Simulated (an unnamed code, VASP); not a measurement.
## Two plane-wave programs on Al5P2

```xyz
7
Lattice="-1.9509 1.9509 9.4983 1.9509 -1.9509 9.4983 1.9509 1.9509 -9.4983" Properties=species:S:1:pos:R:3 pbc="T T T"
Al    0.0000    0.0000    0.0000
Al    0.0000    0.0000    6.6874
Al    0.0000    0.0000   12.3091
Al    1.9509    0.0000    4.7491
Al    0.0000    1.9509    4.7491
P     0.0000    1.9509    8.1191
P     0.0000    1.9509    1.3792
```

Alike in both runs: functional PBE; k mesh 12 × 12 × 12; occupations gaussian, width 0.1 eV; no spin polarisation.

The unnamed code relaxed the structure, and its values are those at the end. VASP's run is a single point on that final structure, the one shown.

|  | VASP | unnamed code |
| --- | --- | --- |
| version | VASP 6.6.1 | unnamed code |
| potentials or method | VASP PAW PBE potentials, release 64 (Al, P) | scalar-relativistic, plane waves, PAW |
| plane-wave cutoff (eV) | 520 | 420 |
| valence electrons in the cell | 25 | 25 |

VASP gave:

- gap on the k mesh at the Fermi level (eV): none
- pressure (GPa): -0.1
- rms of the force components (eV/Å): 0.003

Question: Which values does the unnamed code return?

Answer: gap on the k mesh at the Fermi level (eV): none; pressure (GPa): 0.0; rms of the force components (eV/Å): 0.002.

A gap of «none» marks a metal or a gap that the smearing closes.

Time and hardware:

- unnamed code: 86 s of wall time on 1 thread of an Intel Xeon 6975P-C (Granite Rapids), started by `dft run input.yaml --threads 1 --pin off --max-ram 2560MiB --backend cpu --events-out ev --progress --plain --runs-dir out`.

Each time is that of a single run on a host shared with other jobs, which can slow it. The unnamed code's time covers its whole relaxation, of 3 steps. The unnamed code was a development build. These times show the scale of the cost.
